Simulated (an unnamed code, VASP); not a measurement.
# Two plane-wave programs on ZrH

```
Zr H
1.0
     3.19028    0.00000    0.00000
     0.00000    3.19028    0.00000
     0.00000    0.00000    4.99051
Zr H
2 2
Direct
  0.00000 0.50000 0.00000
  0.50000 0.00000 0.50000
  0.00000 0.00000 0.75000
  0.00000 0.00000 0.25000
```

Alike in both runs: functional PBEsol; k mesh 14 × 14 × 8; occupations gaussian, width 0.1 eV; no spin polarisation.

The unnamed code relaxed the structure, and its values are those at the end. VASP's run is a single point on that final structure, the one shown.

```csv
,VASP,unnamed code
version,VASP 6.6.1,unnamed code
potentials or method,"VASP PAW PBE potentials, release 64 (Zr_sv, H), cutoff 520 eV","scalar-relativistic, plane waves, PAW"
valence electrons in the cell,26,26
```

```csv
,VASP,unnamed code,unnamed code less VASP
gap on the k mesh at the Fermi level (eV),none,none,-
pressure (GPa),0.1,0.0,-0.04
```

VASP's potentials were made for PBE, not for PBEsol. A gap of «none» marks a metal or a gap that the smearing closes. The functional is the same, so the differences come from potentials, cutoffs and numerics.

How long it took:

|  | unnamed code | VASP |
| --- | --- | --- |
| wall time | 42 s | not given |
| run on | 1 thread | 1 core |
| processor | Arm Neoverse V2 | Intel Xeon Platinum 8559C (Emerald Rapids) |
| launch command | `dft run input.yaml --threads 1 --pin off --max-ram 2560MiB --backend cpu --events-out ev --progress --plain --runs-dir out` | `mpirun -np 1 vasp_std > vasp.out` |

Each time is that of a single run on a shared host, so it is rough. The unnamed code's time covers its whole relaxation, of 5 steps. The unnamed code was a development build. These times show the scale of the cost.
